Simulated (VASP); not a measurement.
# Mo17PS36 (a cell with a defect): single point with PBE

Mo17PS36 (a cell with a defect):

```
CELL_PARAMETERS angstrom
9.50700 0.00000 0.00000
-4.75350 8.23330 0.00000
0.00000 0.00000 12.32400
ATOMIC_POSITIONS crystal
P 0.11111 0.22222 0.25000
Mo 0.11203 0.56254 0.25000
Mo 0.11203 0.88282 0.25000
Mo 0.45052 0.22130 0.25000
Mo 0.45052 0.56254 0.25000
Mo 0.44444 0.88889 0.25000
Mo 0.77079 0.22130 0.25000
Mo 0.77778 0.55556 0.25000
Mo 0.77079 0.88282 0.25000
Mo 0.22220 0.11113 0.75000
Mo 0.22220 0.44441 0.75000
Mo 0.22210 0.77772 0.75000
Mo 0.55562 0.11123 0.75000
Mo 0.55545 0.44439 0.75000
Mo 0.55562 0.77772 0.75000
Mo 0.88892 0.11113 0.75000
Mo 0.88894 0.44439 0.75000
Mo 0.88894 0.77788 0.75000
S 0.11111 0.22222 0.62354
S 0.11112 0.55548 0.62341
S 0.11112 0.88898 0.62341
S 0.44436 0.22221 0.62341
S 0.44436 0.55548 0.62341
S 0.44444 0.88889 0.62363
S 0.77785 0.22221 0.62341
S 0.77778 0.55556 0.62353
S 0.77785 0.88898 0.62341
S 0.22074 0.11259 0.12969
S 0.22074 0.44148 0.12969
S 0.22464 0.77899 0.12090
S 0.55434 0.10869 0.12090
S 0.55510 0.44422 0.12361
S 0.55434 0.77899 0.12090
S 0.89185 0.11259 0.12969
S 0.88912 0.44422 0.12361
S 0.88912 0.77823 0.12361
S 0.11111 0.22222 0.87646
S 0.11112 0.55548 0.87659
S 0.11112 0.88898 0.87659
S 0.44436 0.22221 0.87659
S 0.44436 0.55548 0.87659
S 0.44444 0.88889 0.87637
S 0.77785 0.22221 0.87659
S 0.77778 0.55556 0.87647
S 0.77785 0.88898 0.87659
S 0.22074 0.11259 0.37031
S 0.22074 0.44148 0.37031
S 0.22464 0.77899 0.37910
S 0.55434 0.10869 0.37910
S 0.55510 0.44422 0.37639
S 0.55434 0.77899 0.37910
S 0.89185 0.11259 0.37031
S 0.88912 0.44422 0.37639
S 0.88912 0.77823 0.37639
```

```yaml
Program: VASP 6.6.1
Task: single point
Functional: PBE
Potentials_or_basis: VASP PAW PBE potentials, release 64 (P, Mo_sv, S)
Cutoff: 520 eV
k_mesh: 3 × 3 × 2
Occupations: fermi-dirac, width 0.01 eV
Spin: no spin polarisation
Dipole_correction: no
Charge: 1
Further_INCAR_settings: LREAL = Auto; ALGO = Normal; EDIFF = 1e-07; NBANDS = 262; NELECT = 458.0
```

```json
{
 "Largest force": "0.030 eV/Å"
}
```

Forces in eV/Å, atoms in the order of the input:
```
P    0.000  0.000  0.000
Mo   0.010 -0.016  0.000
Mo  -0.009  0.017  0.000
Mo  -0.019  0.000  0.000
Mo  -0.010 -0.016  0.000
Mo   0.000  0.000  0.000
Mo   0.019  0.000  0.000
Mo   0.000  0.000  0.000
Mo   0.009  0.017  0.000
Mo   0.002 -0.001  0.000
Mo   0.000  0.003  0.000
Mo   0.000  0.000  0.000
Mo   0.000  0.000  0.000
Mo   0.002  0.001  0.000
Mo   0.000  0.000  0.000
Mo  -0.002 -0.001  0.000
Mo  -0.002  0.001  0.000
Mo   0.000 -0.002  0.000
S    0.000  0.000  0.011
S    0.001 -0.001  0.011
S   -0.001  0.001  0.011
S   -0.001  0.000  0.011
S   -0.001 -0.001  0.011
S    0.000  0.000  0.009
S    0.001  0.000  0.011
S    0.000  0.000  0.011
S    0.001  0.001  0.011
S   -0.001  0.000  0.030
S    0.000 -0.001  0.030
S    0.001  0.000  0.009
S    0.000 -0.001  0.009
S    0.002  0.001  0.007
S   -0.001  0.000  0.009
S    0.001  0.000  0.030
S   -0.002  0.001  0.007
S    0.000 -0.002  0.007
S    0.000  0.000 -0.011
S    0.001 -0.001 -0.011
S   -0.001  0.001 -0.011
S   -0.001  0.000 -0.011
S   -0.001 -0.001 -0.011
S    0.000  0.000 -0.009
S    0.001  0.000 -0.011
S    0.000  0.000 -0.011
S    0.001  0.001 -0.011
S   -0.001  0.000 -0.030
S    0.000 -0.001 -0.030
S    0.001  0.000 -0.009
S    0.000 -0.001 -0.009
S    0.002  0.001 -0.007
S   -0.001  0.000 -0.009
S    0.001  0.000 -0.030
S   -0.002  0.001 -0.007
S    0.000 -0.002 -0.007
```

Levels at points of the mesh, in eV from the Fermi level:
```tsv
k point	band 227	band 228	band 229	band 230	band 231	band 232
(0.00, 0.00, 0.00)	-0.19	0.07	0.22	0.22	1.06	1.31
(0.00, 0.00, 0.50)	-0.19	0.20	0.21	0.21	1.05	1.31
```

It took 2.1 min on 1 × NVIDIA H100 80GB with 1 thread of Intel Xeon 8481C, on a shared host, peak memory 2.2 GiB.

Caveat: the cell carries a net charge on a neutralising background, which shifts energy and pressure; the cell is charged against a uniform background, so pressure and absolute levels hang on convention.
